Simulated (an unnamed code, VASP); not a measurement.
**Two plane-wave programs on Mo**

File INCAR:

```
PREC = Accurate
ENCUT = 520
EDIFF = 1E-7
ISMEAR = 1
SIGMA = 0.01
LREAL = False
LASPH = True
NELM = 60
ALGO = Normal
ISIF = 2
LWAVE = False
LCHARG = False
GGA = CA
NBANDS = 13
```

KPOINTS

```
regular mesh
0
Gamma
  14 14 14
```

The input POSCAR:

```
Mo
1.0
   -1.5565618036      1.5565618036      1.5565618036
    1.5565618036     -1.5565618036      1.5565618036
    1.5565618036      1.5565618036     -1.5565618036
Mo
1
Direct
    0.0000000000      0.0000000000      0.0000000000
```

Input for the unnamed code:

```yaml
crystal:
  lattice:
    - [-1.5565618036, 1.5565618036, 1.5565618036]
    - [1.5565618036, -1.5565618036, 1.5565618036]
    - [1.5565618036, 1.5565618036, -1.5565618036]
  atoms:
    - { symbol: Mo, position: [0.0, 0.0, 0.0] }
hamiltonian:
  xc: lda
  pseudopotentials:
    kind: paw
    paw:
      Mo: "pseudopotentials/Mo.paw"
basis:
  ecutwfc: 420
  fft_grid_basis: typed
kpoints:
  mp_grid: { grid: [14, 14, 14], shift: [0, 0, 0] }
magnetization:
  spin_polarized: false
scf:
  occupations: { method: methfessel_paxton, width: 0.01 }
  lower_state_search: "off"
output:
  stress: true
  write_density: true
  write_potential: true
  elf: true
  volumetric_format: npy
```

Alike in both runs: task single point; functional LDA; k mesh 14 × 14 × 14; occupations methfessel-paxton of order 1, width 0.01 eV; no spin polarisation.

```csv
,VASP,unnamed code
version,VASP 6.6.1,unnamed code
potentials or method,"VASP PAW LDA potentials, release 64 (Mo_sv), cutoff 520 eV","plane waves (420 eV) with PAW, scalar-relativistic"
valence electrons in the cell,14,14
```

|  | VASP | unnamed code | unnamed code less VASP |
| --- | --- | --- | --- |
| pressure (GPa) | 1.3 | 0.1 | -1.26 |

LDA's correlation is that of Perdew and Zunger in VASP and of Perdew and Wang (1992) in the unnamed code.

Time and hardware:

- unnamed code: 1.1 s of wall time on 2 threads of an Arm Neoverse V1, started by `dft run input.yaml --threads 2 --pin off --max-ram 5120MiB --backend cpu --events-out ev --progress --plain --runs-dir out`.

Each run was timed once on a host shared with other jobs, which can slow it. A time includes anything else that the run computed. The unnamed code was a development build. These times show the scale of the cost.
